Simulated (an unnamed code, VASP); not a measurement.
Al in VASP and in the unnamed code

```
CELL_PARAMETERS angstrom
-3.36471 2.94858 1.39802
2.94858 -3.36471 1.39802
2.44459 2.44459 -2.16016
ATOMIC_POSITIONS crystal
Al 0.98953 0.01047 0.00000
Al 0.76047 0.23953 0.50000
```

Alike in both runs: task single point; functional RPBE; k mesh 18 × 18 × 12; occupations fermi-dirac, width 0.1 eV; no spin polarisation.

|  | VASP | unnamed code |
| --- | --- | --- |
| version | VASP 6.6.1 | unnamed code |
| potentials or method | VASP PAW PBE potentials, release 64 (Al) | plane waves (420 eV) with PAW, scalar-relativistic |
| plane-wave cutoff (eV) | 500 | 420 |
| valence electrons in the cell | 6 | 6 |

|  | VASP | unnamed code | unnamed code less VASP |
| --- | --- | --- | --- |
| pressure (GPa) | -2.7 | -2.5 | +0.14 |
| traceless stress, the component that is largest in VASP (GPa) | 0.19 | 0.19 | -0.008 |

VASP's potentials were made for PBE, not for RPBE. With one functional, cell and mesh, what is left measures potentials, basis and numerics.

Time and hardware:

- unnamed code: 8.7 s of wall time on 2 threads of an Arm Neoverse V1.

Each time is that of a single run on a host shared with other jobs, which can slow it. A run may also have computed things that aren't shown. The unnamed code was a development build.
